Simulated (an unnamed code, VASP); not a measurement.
# Mn: VASP beside the unnamed code

```
CELL_PARAMETERS angstrom
2.44734 0.00000 0.00000
-1.22367 2.11946 0.00000
0.00000 0.00000 5.98976
ATOMIC_POSITIONS crystal
Mn 0.00000 0.00000 0.00000
Mn 0.33333 0.66667 0.33333
Mn 0.66667 0.33333 0.66667
```

Alike in both runs: functional PBEsol; k mesh 21 × 21 × 7; occupations gaussian, width 0.1 eV; no spin polarisation.

The unnamed code relaxed the structure, and its values are those at the end. VASP's run is a single point on that final structure, the one shown.

|  | VASP | unnamed code |
| --- | --- | --- |
| version | VASP 6.6.1 | unnamed code |
| potentials or method | VASP PAW PBE potentials, release 64 (Mn_pv) | scalar-relativistic, plane waves, PAW |
| plane-wave cutoff (eV) | 520 | 420 |
| valence electrons in the cell | 39 | 45 |

VASP gave:

| Item | Value |
| --- | --- |
| gap on the k mesh at the Fermi level (eV) | none |
| pressure (GPa) | -0.1 |

Task: What did the unnamed code give for the same quantities?

Result: gap on the k mesh at the Fermi level (eV): none; pressure (GPa): 0.0.

VASP's potentials were made for PBE, not for PBEsol. A gap of «none» marks a metal or a gap that the smearing closes. The functional is the same, so the differences come from potentials, cutoffs and numerics. VASP's potentials hold 39 valence electrons a cell and the unnamed code's 45, so a difference there can come from the potentials and not from the codes.

How long it took:

|  | VASP | unnamed code |
| --- | --- | --- |
| wall time | not given | 38 s |
| run on | 1 core | 2 threads |
| processor | Intel Xeon 8259CL | Arm Neoverse V2 |
| launch command | `mpirun -np 1 vasp_std > vasp.out` | `dft run input.yaml --threads 2 --pin off --max-ram 4096MiB --backend cpu --events-out ev --progress --plain --runs-dir out` |

Each run was timed once on a shared host, so it is rough. The unnamed code's time covers its whole relaxation, of 5 steps. The unnamed code was a development build. These times show the scale of the cost.
